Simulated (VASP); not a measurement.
ErOs:

```xyz
2
Lattice="0.0000 2.8110 2.8110 2.8110 0.0000 2.8110 2.8110 2.8110 0.0000" Properties=species:S:1:pos:R:3 pbc="T T T"
Er    2.8110    2.8110    2.8110
Os    0.0000    0.0000    0.0000
```

The cell was generated, and may not be a known phase.

- Program: VASP 6.6.1
- Task: relaxation of cell and atoms
- Functional: PBE
- Potentials or basis: VASP PAW PBE potentials, release 64 (Er, Os)
- Cutoff: 600 eV
- k mesh: 6 × 6 × 6
- Occupations: gaussian, width 0.1 eV
- Spin: no spin polarisation

At the start: pressure -2.8 GPa; volume 22.21 Å³/atom.

Question: Where does the relaxation end?

Answer: Over 5 steps the energy falls by 6.8 meV/atom and the volume is 21.54 Å³/atom (-3.0 %); space group Fm-3m (No. 225, to 0.1 Å) before and after.

The path:
```csv
step,energy change (eV),largest force (eV/Å),pressure (GPa),volume (Å³)
1,0.0000,0.0000,-2.82,44.42
2,-0.0073,0.0000,2.17,41.95
3,-0.0138,0.0000,0.73,42.92
4,-0.0133,0.0000,-0.60,43.22
5,-0.0137,0.0000,-0.17,43.08
```

Final structure:
```
Er Os
1.0
     0.00000    2.78248    2.78248
     2.78248    0.00000    2.78248
     2.78248    2.78248    0.00000
Er Os
1 1
Direct
  0.50000 0.50000 0.50000
  0.00000 0.00000 0.00000
```

Caveat: semilocal functionals describe open f shells poorly, which spoils levels, moments and volumes.

Run time: the PBE cell relaxation behind this (2 atoms in its input) took 3.3 min (wall time) on one MPI rank of Intel Xeon 8481C. The command was `mpirun -np 1 vasp_std > vasp.out`. The host was shared with other jobs.
